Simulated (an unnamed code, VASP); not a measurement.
Given: the input of a run of VASP 6.6.1 on AlP.

File POSCAR:

```
AlP
1.0
    0.0000000000      2.7435501949      2.7435501949
    2.7435501949      0.0000000000      2.7435501949
    2.7435501949      2.7435501949      0.0000000000
P Al
1 1
Direct
    0.7500000000      0.7500000000      0.7500000000
    0.0000000000      0.0000000000      0.0000000000
```

File INCAR.step1:

```
  ALGO = Normal
  EDIFF = 1E-5
  ENCUT = 550
  GGA = PE
  GGA_COMPAT = F
  ISMEAR = -1
  LASPH = T
  LCHARG = F
  LREAL = F
  LWAVE = T
  NBANDS = 11
  NELM = 120
  PREC = Accurate
  SIGMA = 0.05
```

INCAR.step2

```
  ALGO = Normal
  EDIFF = 1E-6
  ENCUT = 550
  GGA_COMPAT = F
  ISIF = 2
  ISMEAR = -1
  ISTART = 1
  LASPH = T
  LCHARG = F
  LMIXTAU = T
  LREAL = F
  LWAVE = F
  METAGGA = R2SCAN
  NBANDS = 11
  NELM = 120
  PREC = Accurate
  SIGMA = 0.05
```

KPOINTS

```
k-points
0
Gamma
  8 8 8
```

Potentials or basis: VASP PAW PBE potentials, release 64 (P, Al).

Launch:

```sh
$ cat potpaw_PBE.64/P/POTCAR potpaw_PBE.64/Al/POTCAR > POTCAR
$ cp INCAR.step1 INCAR
$ mpirun -np 1 vasp_std > vasp.out
$ cp INCAR.step2 INCAR
$ mpirun -np 1 vasp_std > vasp.out
```

Q: Translate it to the unnamed code. Potentials there: unnamed-code PAW.

A: As run (the cutoff follows the program's own potentials):

Contents of input.yaml:

```yaml
crystal:
  lattice:
    - [0.0, 2.7435501949, 2.7435501949]
    - [2.7435501949, 0.0, 2.7435501949]
    - [2.7435501949, 2.7435501949, 0.0]
  atoms:
    - { symbol: P, position: [0.75, 0.75, 0.75] }
    - { symbol: Al, position: [0.0, 0.0, 0.0] }
hamiltonian:
  xc: r2scan
  pseudopotentials: { kind: paw }
kpoints:
  mp_grid: { grid: [8, 8, 8] }
scf:
  occupations: { method: fermi_dirac, width: 0.05 }
output:
  forces: true
  stress: true
  eigenvalues: true
```

Potentials or basis: unnamed-code PAW.

The run is started by

```sh
$ dft run input.yaml --threads 2 --pin off --max-ram 5632MiB --backend cpu --events-out ev --progress --plain --runs-dir out
```

Both were run:

|  | VASP | unnamed code | unnamed code less VASP |
| --- | --- | --- | --- |
| gap on the k mesh at the Fermi level (eV) | 1.94 | 1.94 | -0.002 |
| least direct gap on the mesh (eV) | 3.87 | 3.87 | -0.001 |
| pressure (GPa) | -0.7 | -0.4 | +0.30 |

VASP's potentials were made for PBE, not for r2SCAN. The functional is the same, so the differences come from potentials, cutoffs and numerics.

Cost of the runs:

- unnamed code: 2 s of wall time on 2 threads of an AMD EPYC 7R43 (Zen 3), started by `dft run input.yaml --threads 2 --pin off --max-ram 5632MiB --backend cpu --events-out ev --progress --plain --runs-dir out`.

Each run was timed once on a shared host, so it is rough. A run may also have computed things that aren't shown. The unnamed code was a development build. These times show the scale of the cost.
